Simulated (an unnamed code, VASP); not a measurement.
## One calculation of Na2Se3, two programs

```
Na Se
1.0
     2.20592    1.27359    9.21378
    -2.20592    1.27359    9.21378
     0.00000   -2.54718    9.21378
Na Se
2 3
Direct
  0.37988 0.37988 0.37988
  0.62012 0.62012 0.62012
  0.00000 0.00000 0.00000
  0.17781 0.17781 0.17781
  0.82219 0.82219 0.82219
```

Alike in both runs: functional PBE; k mesh 6 × 6 × 6; occupations gaussian, width 0.1 eV; no spin polarisation.

The unnamed code relaxed the structure, and its values are those at the end. VASP's run is a single point on that final structure, the one shown.

|  | VASP | unnamed code |
| --- | --- | --- |
| version | VASP 6.6.1 | unnamed code |
| potentials or method | VASP PAW PBE potentials, release 64 (Na_pv, Se) | scalar-relativistic, plane waves, PAW |
| plane-wave cutoff (eV) | 500 | 420 |
| valence electrons in the cell | 32 | 66 |

```tsv
	VASP	unnamed code	unnamed code less VASP
gap on the k mesh at the Fermi level (eV)	none	none	-
pressure (GPa)	0.2	0.2	-0.02
rms of the force components (eV/Å)	0.011	0.009	-0.0018
```

A gap of «none» marks a metal or a gap that the smearing closes. VASP's potentials hold 32 valence electrons a cell and the unnamed code's 66, so a difference there can come from the potentials and not from the codes.

Run times:

- unnamed code: 132 s of wall time on 1 thread of an Arm Neoverse V1, started by `dft run input.yaml --threads 1 --pin off --max-ram 2560MiB --backend cpu --events-out ev --progress --plain --runs-dir out`.

Each run was timed once on a shared host, so it is rough. The unnamed code's time covers its whole relaxation, of 11 steps. The unnamed code was a development build.
